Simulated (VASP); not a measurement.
Here is a VASP 6.6.1 calculation.

The input INCAR:

```
SYSTEM = Si11HO24
PREC     = Accurate       ! precision mode
ENCUT    = 520            ! plane-wave cutoff, eV
EDIFF    = 1E-6           ! SCF threshold, eV
ISMEAR   = -1             ! smearing method
SIGMA    = 0.01           ! smearing width, eV
LREAL    = Auto         
LASPH    = .True.         ! aspherical terms in the spheres
NELM     = 200            ! most SCF steps
ALGO     = Normal         ! electronic algorithm
ISIF     = 2              ! what is computed and relaxed
LWAVE    = .False.        ! write WAVECAR
LCHARG   = .True.         ! write CHGCAR
ISPIN    = 2              ! spin polarisation
MAGMOM   = 0 0 0 0 0 0 0 0 0 0 0 0.08 0 0 0 0 0.29 0.32 0 0 0.01 0 0 0 0 0 0 0 0 0 0 0.08 0 0 0.01 0 ! initial moments
LORBIT   = 11             ! projections on sites
NUPDOWN  = 1.0            ! fixed moment
GGA      = PE             ! functional
LELF     = .True.         ! ELF
LVHAR    = .True.       
NBANDS   = 122            ! bands
NELECT   = 191.0        
GGA_COMPAT= .False.
```

KPOINTS

```
Automatic mesh
0
Gamma
  1 1 1
  0.25 0.25 0.25
```

The input POSCAR:

```
Si11HO24
1.0
   -2.5104095144      4.3481568267      5.5092742089
    5.0208190287      0.0000000000      5.5092742089
    5.0208190287      8.6963136534      0.0000000000
Si O H
11 24 1
Direct
    0.4030291298      0.9238461446      0.0380111210
    0.8909578829      0.4412149706      0.2716446182
   -0.0068753208      0.0020046201      0.2668431950
    0.5061597085      0.4923983117      0.0112866405
    0.0895045125      0.5681336875      0.4503753219
    0.5891512058      0.0613567011      0.2098925128
    0.4050966944      0.9131242742      0.5488203585
    0.9136936350      0.4198374492      0.7790933645
   -0.0017950265     -0.0059476156      0.7559932180
    0.1151303183      0.5608698910      0.9340284037
    0.5877459639      0.0913961728      0.7050700525
    0.0422422786      0.4969702025      0.3303353240
    0.5608175570      0.9710061781      0.0929052770
    0.0443210636      0.8111470465      0.3965522946
    0.5455960547      0.3003677293      0.1444511486
    0.1823981800      0.0146092495      0.1242753107
    0.6770961457      0.5639263085      0.3242521588
    0.3059042059      0.4580830712      0.4619540417
    0.8187724110      0.9853292522      0.2108738698
    0.4326348024      0.6883993646      0.0703639560
    0.9283584194      0.1984643985      0.3232435383
    0.4431033114      0.0031237592      0.3683197946
    0.9697282629      0.4905911345      0.0912452314
    0.0848521280      0.4659818143      0.8215136502
    0.5429682114      1.0120809604      0.5907528370
    0.0671025686      0.7997252097      0.8817293603
    0.5949876998      0.3147428728      0.6641586012
    0.1722214396      0.0269057100      0.6085076694
    0.7036650570      0.5109171711      0.8799813304
    0.3388929482      0.4750355406      0.9496470419
    0.8081813299      0.9660284615      0.7267428142
    0.4344520938      0.6856733810      0.6128910086
    0.9397467248      0.1827526689      0.8236326082
    0.4302391398      0.0259604458      0.8646581046
    0.9233320670      0.5230769064      0.6086803215
    0.5190272829      0.4549588183      0.6303878022
```

Potentials or basis: VASP PAW PBE potentials, release 64 (Si, O, H).

The run is started by

```sh
$ cat potpaw_PBE.64/Si/POTCAR potpaw_PBE.64/O/POTCAR potpaw_PBE.64/H/POTCAR > POTCAR
$ mpirun -np 1 vasp_std > vasp.out
```

(1) Estimate the largest force.

## Answers

(1) 0.158 eV/Å.

Caveat: the k points lie up to 0.92 Å⁻¹ apart, too coarse for converged energies, forces and pressures; the cell carries a net charge on a neutralising background, which shifts energy and pressure; the total moment is fixed, so each spin has its own Fermi level and the state may be an excited one.

Timing: the PBE single point behind this (36 atoms in its input) needed 8.5 min of wall time on one MPI rank of virtual AMD Turin. The host was shared, so the time is rough.
